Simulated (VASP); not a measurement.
# Al2O3 (R-3c) in VASP: further runs

Runs on Al2O3. Level: LDA. Tasks: single point, relaxation of cell and atoms.

Everything below comes from runs of VASP 6.6.1. Logs are shortened: lines on timing, memory, paths and dates and some standing lists are left out, and cuts for length are marked.

**What was measured.**

“Multi-petahertz electron interference in Cr:Al2O3 solid-state material”, 2018, pmc:5906618 quotes, for a bulk crystal of Al2O3: band gap 8.7 eV (optical).

The results are compared with them further down.

## 1. The cell of the first run

Symmetry: R-3c, No. 167, trigonal system. Conventional cell: a = 4.729 Å, b = 4.729 Å, c = 12.890 Å, α = 90.00°, β = 90.00°, γ = 120.00°. Within 2.4 Å of Al (site symmetry 3) lie 6 O at 1.84 to 1.95 Å. Within 2.4 Å of O (site symmetry 2) lie 4 Al at 1.84 to 1.95 Å.

## 2. Single point, LDA

INCAR

```
SYSTEM = Al2O3
PREC = Accurate ; ENCUT = 600
EDIFF = 1E-6 ; ISMEAR = 0
SIGMA = 0.02 ; LREAL = .False.
LASPH = .True. ; NELM = 120
ALGO = Normal ; ISIF = 2
LWAVE = .False. ; LCHARG = .False.
NBANDS = 35 ; GGA_COMPAT = .False.
```

KPOINTS

```
regular mesh
0
Gamma
  6 6 6
  0 0 0
```

POSCAR

```
Al2O3
1.0
    2.3643538276      1.3650603188      4.2965513509
   -2.3643538276      1.3650603188      4.2965513509
    0.0000000000     -2.7301206376      4.2965513509
Al O
4 6
Direct
    0.3519823818      0.3519823818      0.3519823818
    0.1480176182      0.1480176182      0.1480176182
    0.6480176182      0.6480176182      0.6480176182
    0.8519823818      0.8519823818      0.8519823818
    0.5558334231      0.9441665769      0.2500000000
    0.2500000000      0.5558334231      0.9441665769
    0.9441665769      0.2500000000      0.5558334231
    0.4441665769      0.0558334231      0.7500000000
    0.7500000000      0.4441665769      0.0558334231
    0.0558334231      0.7500000000      0.4441665769
```

Potentials or basis: VASP PAW LDA potentials, release 64 (Al, O).

On the command line:

```
$ cat potpaw_LDA.64/Al/POTCAR potpaw_LDA.64/O/POTCAR > POTCAR
$ mpirun -np 1 vasp_std > vasp.out
```

OUTCAR:

```text
SYSTEM = Al2O3
   PREC = Accurate
   ENCUT = 600
   EDIFF = 1E-6
   ISMEAR = 0
   LREAL = .False.
   LASPH = .True.
   NELM = 120
   ISIF = 2

 ion  position               nearest neighbor table
   1  0.352  0.352  0.352-   9 1.84   8 1.84  10 1.84   7 1.95   6 1.95   5 1.95   2 2.63   3 2.77
                             3 2.77   3 2.77   2 3.20   2 3.20   2 3.20
   2  0.148  0.148  0.148-  10 1.84   8 1.84   9 1.84   7 1.95   6 1.95   5 1.95   1 2.63   4 2.77
                             4 2.77   4 2.77   1 3.20   1 3.20   1 3.20
   3  0.648  0.648  0.648-   6 1.84   5 1.84   7 1.84   9 1.95  10 1.95   8 1.95   4 2.63   1 2.77
                             1 2.77   1 2.77   4 3.20   4 3.20   4 3.20
   4  0.852  0.852  0.852-   7 1.84   5 1.84   6 1.84   9 1.95  10 1.95   8 1.95   3 2.63   2 2.77
                             2 2.77   2 2.77   3 3.20   3 3.20   3 3.20
   5  0.556  0.944  0.250-   3 1.84   4 1.84   1 1.95   2 1.95
   6  0.250  0.556  0.944-   3 1.84   4 1.84   1 1.95   2 1.95
   7  0.944  0.250  0.556-   4 1.84   3 1.84   1 1.95   2 1.95
   8  0.444  0.056  0.750-   1 1.84   2 1.84   3 1.95   4 1.95
   9  0.750  0.444  0.056-   1 1.84   2 1.84   3 1.95   4 1.95
  10  0.056  0.750  0.444-   2 1.84   1 1.84   3 1.95   4 1.95

  LATTYP: Found a trigonal (rhomboedric) cell.
 ALAT       =     5.0905709117
 COS(alpha) =     0.5685584656

  Lattice vectors:

 A1 = (   2.3643538276,   1.3650603188,   4.2965513509)
 A2 = (  -2.3643538276,   1.3650603188,   4.2965513509)
 A3 = (   0.0000000000,  -2.7301206376,   4.2965513509)

Analysis of symmetry for initial positions (statically):
=====================================================================
 Subroutine PRICEL returns:
 Original cell was already a primitive cell.

 Routine SETGRP: Setting up the symmetry group for a
 trigonal (rhombohedral) supercell.

 Subroutine GETGRP returns: Found 12 space group operations
 (whereof  6 operations were pure point group operations)
 out of a pool of 12 trial point group operations.

The static configuration has the point symmetry S_6 .
 The point group associated with its full space group is D_3d.

Analysis of symmetry for dynamics (positions and initial velocities):
=====================================================================
 Subroutine PRICEL returns:
 Original cell was already a primitive cell.

 Routine SETGRP: Setting up the symmetry group for a
 trigonal (rhombohedral) supercell.

 Subroutine GETGRP returns: Found 12 space group operations
 (whereof  6 operations were pure point group operations)
 out of a pool of 12 trial point group operations.

The dynamic configuration has the point symmetry S_6 .
 The point group associated with its full space group is D_3d.

 Subroutine INISYM returns: Found 12 space group operations
 (whereof  6 operations are pure point group operations),
 and found     1 'primitive' translations

----------------------------------------------------------------------------------------

                                     Primitive cell

  volume of cell :      83.2023

  direct lattice vectors                    reciprocal lattice vectors
     2.364353828  1.365060319  4.296551351     0.211474270  0.122094727  0.077581601
    -2.364353828  1.365060319  4.296551351    -0.211474270  0.122094727  0.077581601
     0.000000000 -2.730120638  4.296551351     0.000000000 -0.244189454  0.077581601

  length of vectors
     5.090570912  5.090570912  5.090570912     0.256217474  0.256217474  0.256217474

  position of ions in fractional coordinates (direct lattice)
     0.351982382  0.351982382  0.351982382
     0.148017618  0.148017618  0.148017618
     0.648017618  0.648017618  0.648017618
     0.851982382  0.851982382  0.851982382
     0.555833423  0.944166577  0.250000000
     0.250000000  0.555833423  0.944166577
     0.944166577  0.250000000  0.555833423
     0.444166577  0.055833423  0.750000000
     0.750000000  0.444166577  0.055833423
     0.055833423  0.750000000  0.444166577

  ion indices of the primitive-cell ions
   primitive index   ion index
                 1           1
                 2           2
                 3           3
                 4           4
                 5           5
                 6           6
                 7           7
                 8           8
                 9           9
                10          10

----------------------------------------------------------------------------------------

 KPOINTS: regular mesh

Automatic generation of k-mesh.
 Grid dimensions read from file:
 generate k-points for:    6    6    6

 Generating k-lattice:

  Cartesian coordinates                     Fractional coordinates (reciprocal lattice)
     0.035245712  0.020349121  0.012930267     0.166666667 -0.000000000  0.000000000
    -0.035245712  0.020349121  0.012930267    -0.000000000  0.166666667  0.000000000
     0.000000000 -0.040698242  0.012930267     0.000000000  0.000000000  0.166666667

  Length of vectors
     0.042702912  0.042702912  0.042702912

  Shift w.r.t. Gamma in fractional coordinates (k-lattice)
     0.000000000  0.000000000  0.000000000

 Subroutine IBZKPT returns following result:
 ===========================================

 Found     32 irreducible k-points:

 Following reciprocal coordinates:
            Coordinates               Weight
  0.000000  0.000000  0.000000      1.000000
  0.166667 -0.000000 -0.000000      6.000000
  0.333333  0.000000 -0.000000      6.000000
  0.500000  0.000000 -0.000000      3.000000
  0.166667  0.166667 -0.000000      6.000000
  0.333333  0.166667 -0.000000     12.000000
[... 16 lines left out ...]
  0.500000  0.500000  0.166667      6.000000
 -0.333333  0.500000  0.166667     12.000000
 [... further k-points ...]
   k-points           NKPTS =     32   k-points in BZ     NKDIM =     32   number of bands    NBANDS=     35
   number of dos      NEDOS =    301   number of ions     NIONS =     10
   total plane-waves  NPLWV =  74088
   dimension x,y,z NGX =    42 NGY =   42 NGZ =   42
   dimension x,y,z NGXF=    84 NGYF=   84 NGZF=   84
   ions per type =               4   6
   NGX,Y,Z   is equivalent  to a cutoff of  13.72, 13.72, 13.72 a.u.
   NGXF,Y,Z  is equivalent  to a cutoff of  27.43, 27.43, 27.43 a.u.
 SYSTEM =  Al2O3
   PREC   = accura    normal or accurate (medium, high low for compatibility)
   ISTART =      0    job   : 0-new  1-cont  2-samecut
   ICHARG =      2    charge: 1-file 2-atom 10-const
   ISPIN  =      1    spin polarized calculation?
   LNONCOLLINEAR =      F non collinear calculations
   LSORBIT =      F    spin-orbit coupling
   LASPH  =      T    aspherical Exc in radial PAW
   ENCUT  =  600.0 eV  44.10 Ry    6.64 a.u.  10.17 10.17 10.17*2*pi/ulx,y,z
   NELM   =    120;   NELMIN=  2; NELMDL= -5     # of ELM steps
   EDIFF  = 0.1E-05   stopping-criterion for ELM
   LREAL  =      F    real-space projection
   EDIFFG = 0.1E-04   stopping-criterion for IOM
   NSW    =      0    number of steps for IOM
   IBRION =     -1    ionic relax: 0-MD 1-quasi-New 2-CG
   NFREE  =      0    steps in history (QN), initial steepest desc. (CG)
   ISIF   =      2    stress and relaxation
   ISYM   =      2    0-nonsym 1-usesym 2-fastsym
   POTIM  = 0.5000    time-step for ionic-motion
   TEBEG  =    0.0;   TEEND  =   0.0 temperature during run
   PSTRESS=    0.0 pullay stress
   NELECT =      48.0000    total number of electrons
   NUPDOWN=      -1.0000    fix difference up-down
   EMIN   =  10.00;   EMAX   =-10.00  energy-range for DOS
   EFERMI =   0.00;   METHOD = LEGACY
   ISMEAR =     0;   SIGMA  =   0.02  broadening in eV -4-tet -1-fermi 0-gaus
   EFERMI_NEDOS =   21; number of points for ismear=-14 and -15
   IALGO  =     38    algorithm
   IMIX   =      4    mixing-type and parameters
     AMIX     =   0.40;   BMIX     =  1.00
     AMIX_MAG =   1.60;   BMIX_MAG =  1.00
  volume/ion in A,a.u.               =       8.32        56.15
  Fermi-wavevector in a.u.,A,eV,Ry     =   1.362835  2.575385 25.270375  1.857320
  Thomas-Fermi vector in A             =   2.489291
   LORBIT       =      0    0 simple, 1 ext, 2 COOP (PROOUT), +10 PAW based schemes
   GGA     = CA    functional components
   LHFCALC =     F    Hartree Fock is set to
   AEXX    =    0.0000 exact exchange contribution
   IVDW    =     0    specifies the selected vdW correction
   LEPSILON=     F    determine dielectric tensor
   LRPA    =     F    only Hartree local field effects (RPA)
 non-spin polarized calculation
 Gauss-broadening in eV      SIGMA  =   0.02
  energy-cutoff  :      600.00
  volume of cell :       83.20
 maximum number of plane-waves:      2799
 NGX is ok and might be reduce to    42

 number of electron      48.0000003 magnetization

 Free energy of the ion-electron system (eV)
  ---------------------------------------------------
  ext. energy  EPLUGINS =         0.00000000
  ---------------------------------------------------
  free energy    TOTEN  =       -83.12601052 eV

  energy without entropy =      -83.12601052  energy(sigma->0) =      -83.12601052

 E-fermi :   6.1530     XC(G=0): -12.2703

 val. band max:        6.0683972240   @ k =   0.0000   0.0000   0.0000
 cond. band min:      12.5150929121   @ k =   0.0000   0.0000   0.0000
 fundamental gap:      6.4466956882
 Fermi energy:         6.1529524508

 k-point     1 :       0.0000    0.0000    0.0000
  band No.  band energies     occupation
      1     -13.1221      2.00000
      2     -10.6027      2.00000
      3     -10.2964      2.00000
      4     -10.2964      2.00000
      5      -9.9537      2.00000
      6      -9.9537      2.00000
[... 27 lines left out ...]
     34      19.8289      0.00000
     35      20.6592      0.00000

 k-point     2 :       0.1667   -0.0000   -0.0000
  band No.  band energies     occupation
      1     -12.9703      2.00000
      2     -10.6884      2.00000
      3     -10.3857      2.00000
      4     -10.3275      2.00000
      5     -10.0283      2.00000
      6      -9.9646      2.00000
[... 27 lines left out ...]
     34      19.0813      0.00000
     35      20.3492      0.00000

 k-point     3 :       0.3333    0.0000   -0.0000
  band No.  band energies     occupation
      1     -12.5374      2.00000
      2     -11.1951      2.00000
      3     -10.3591      2.00000
      4     -10.3294      2.00000
      5     -10.1852      2.00000
      6     -10.0356      2.00000
[... 27 lines left out ...]
     34      19.4746      0.00000
     35      19.6293      0.00000

 k-point     4 :       0.5000    0.0000   -0.0000
  band No.  band energies     occupation
      1     -11.8971      2.00000
      2     -11.8971      2.00000
      3     -10.3154      2.00000
      4     -10.3154      2.00000
      5     -10.1768      2.00000
      6     -10.1768      2.00000
[... 27 lines left out ...]
     34      18.7645      0.00000
     35      19.1518      0.00000

 k-point     5 :       0.1667    0.1667   -0.0000
  band No.  band energies     occupation
      1     -12.9289      2.00000
      2     -10.6969      2.00000
      3     -10.4245      2.00000
      4     -10.3249      2.00000
      5     -10.1003      2.00000
      6      -9.9372      2.00000
[... 638 lines left out ...]
 k-point    22 :      -0.1667    0.3333    0.1667
  band No.  band energies     occupation
      1     -12.1913      2.00000
      2     -11.1783      2.00000
      3     -10.7235      2.00000
      4     -10.5673      2.00000
      5     -10.1882      2.00000
      6     -10.0090      2.00000
[... 27 lines left out ...]
     34      19.3289      0.00000
     35      19.5377      0.00000

 k-point    23 :       0.5000    0.5000    0.1667
  band No.  band energies     occupation
      1     -12.0309      2.00000
      2     -11.2738      2.00000
      3     -10.8867      2.00000
      4     -10.6239      2.00000
      5     -10.2146      2.00000
      6      -9.9031      2.00000
[... 27 lines left out ...]
     34      19.3620      0.00000
     35      19.8139      0.00000

 k-point    24 :      -0.3333    0.5000    0.1667
  band No.  band energies     occupation
      1     -11.7296      2.00000
      2     -11.3248      2.00000
      3     -11.0512      2.00000
      4     -10.8060      2.00000
      5     -10.1583      2.00000
      6      -9.9288      2.00000
[... 27 lines left out ...]
     34      19.3882      0.00000
     35      19.5868      0.00000

 [... further k-points ...]

------------------------ aborting loop because EDIFF is reached ----------------------------------------

  FORCE on cell =-STRESS in cart. coord.  units (eV):
  Direction    XX          YY          ZZ          XY          YZ          ZX
  --------------------------------------------------------------------------------------
  -------------------------------------------------------------------------------------
  Total        0.3019317      0.3019317      0.2139342      0.0000000      0.0000000      0.0000000
  in kB        5.8141163      5.8141163      4.1196010      0.0000000      0.0000000      0.0000000
  external PRESSURE =       5.2492779 kB  Pullay stress =       0.0000000 kB

 VOLUME and BASIS-vectors are now :
 -----------------------------------------------------------------------------
  energy-cutoff  :      600.00
  volume of cell :       83.20
      direct lattice vectors                 reciprocal lattice vectors
     2.364353828  1.365060319  4.296551351     0.211474270  0.122094727  0.077581601
    -2.364353828  1.365060319  4.296551351    -0.211474270  0.122094727  0.077581601
     0.000000000 -2.730120638  4.296551351     0.000000000 -0.244189454  0.077581601

 POSITION                                       TOTAL-FORCE (eV/Angst)
 -----------------------------------------------------------------------------------
      0.00000      0.00000      4.53693         0.000000      0.000000     -0.001602
      0.00000      0.00000      1.90790         0.000000      0.000000      0.001602
      0.00000      0.00000      8.35272         0.000000     -0.000000      0.001602
      0.00000      0.00000     10.98176         0.000000      0.000000     -0.001602
     -0.91816      1.36506      7.51896        -0.005823     -0.000000     -0.000000
     -0.72310     -1.47768      7.51896         0.002912     -0.005043     -0.000000
      1.64126      0.11262      7.51896         0.002912      0.005043     -0.000000
      0.91816     -1.36506      5.37069         0.005823      0.000000     -0.000000
      0.72310      1.47768      5.37069        -0.002912      0.005043     -0.000000
     -1.64126     -0.11262      5.37069        -0.002912     -0.005043     -0.000000
 -----------------------------------------------------------------------------------
    total drift:                                0.000000      0.000000     -0.000000

  FREE ENERGIE OF THE ION-ELECTRON SYSTEM (eV)
  ---------------------------------------------------
  free  energy   TOTEN  =       -83.1260105176 eV

  energy  without entropy=      -83.1260105176  energy(sigma->0) =      -83.12601052
```

It took 4.7 min on 1 thread of Intel Xeon 8259CL, shared host; peak memory 0.25 GiB.

Results:

```yaml
Free_energy: -83.1260 eV
Pressure: 0.5 GPa
Largest_force: 0.006 eV/Å
Band_gap_on_the_k_mesh: 6.45 eV
```

Forces on the atoms (eV/Å):
```
Al   0.000  0.000 -0.002
Al   0.000  0.000  0.002
Al   0.000  0.000  0.002
Al   0.000  0.000 -0.002
O   -0.006  0.000  0.000
O    0.003 -0.005  0.000
O    0.003  0.005  0.000
O    0.006  0.000  0.000
O   -0.003  0.005  0.000
O   -0.003 -0.005  0.000
```

Levels at points of the mesh, in eV from the valence-band top:
```csv
k point,band 20,band 21,band 22,band 23,band 24,band 25,band 26,band 27,band 28,band 29
"(0.00, 0.00, 0.00)",-0.52,-0.52,-0.04,-0.04,0.00,6.45,9.10,10.80,11.55,11.55
"(0.50, 0.00, 0.00)",-1.35,-0.95,-0.95,-0.29,-0.29,9.48,9.48,9.76,9.76,11.63
"(0.50, 0.50, 0.00)",-1.34,-1.06,-0.95,-0.78,-0.26,9.46,9.86,9.98,10.48,11.10
"(0.50, 0.50, 0.50)",-2.09,-0.39,-0.39,-0.39,-0.39,8.77,8.77,11.02,11.02,12.56
```

(Part 1 of 2 ends here.)
